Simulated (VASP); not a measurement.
Input of a VASP 6.6.1 run:

Contents of INCAR:

```
  PREC = Accurate
  ENCUT = 750
  EDIFF = 1E-7
  ISMEAR = -1
  SIGMA = 0.1
  LREAL = F
  LASPH = T
  NELM = 120
  ALGO = Normal
  ISIF = 3
  LWAVE = F
  LCHARG = F
  GGA = PE
  IBRION = 2
  NSW = 80
  EDIFFG = -0.01
  GGA_COMPAT = F
  NELMIN = 4
```

The input KPOINTS:

```
Automatic mesh
0
Gamma
  11 11 11
```

File POSCAR:

```
Li
1.0
    2.8577117226      0.0000000000      0.0000000000
    0.0000000000      2.8577117226      0.0000000000
    0.0000000000      0.0000000000      2.8577117226
Li
1
Direct
    0.0000000000      0.0000000000      0.0000000000
```

Potentials or basis: VASP PAW PBE potentials, release 64 (Li_sv).

Launch:

```console
$ cat potpaw_PBE.64/Li_sv/POTCAR > POTCAR
$ mpirun -np 1 vasp_std > vasp.out
```

Question: Predict the relaxed cell.

Answer: a = 2.732 Å, b = 2.732 Å, c = 2.732 Å, α = 90.00°, β = 90.00°, γ = 90.00°.

Question: Predict the space group after relaxing (to 0.1 Å).

Answer: Pm-3m (No. 221).

Final structure:
```cif
data_structure
_symmetry_space_group_name_H-M 'P 1'
_symmetry_Int_Tables_number 1
_cell_length_a 2.7319
_cell_length_b 2.7319
_cell_length_c 2.7319
_cell_angle_alpha 90.000
_cell_angle_beta 90.000
_cell_angle_gamma 90.000
_cell_volume 20.39
loop_
_atom_site_label
_atom_site_type_symbol
_atom_site_fract_x
_atom_site_fract_y
_atom_site_fract_z
_atom_site_occupancy
Li1 Li 0.00000 0.00000 0.00000 1
```

Time and hardware: the PBE cell relaxation behind this needed 28 s (wall time) on one MPI rank of Intel Xeon 8481C. The host was shared with other jobs, which can slow a run.
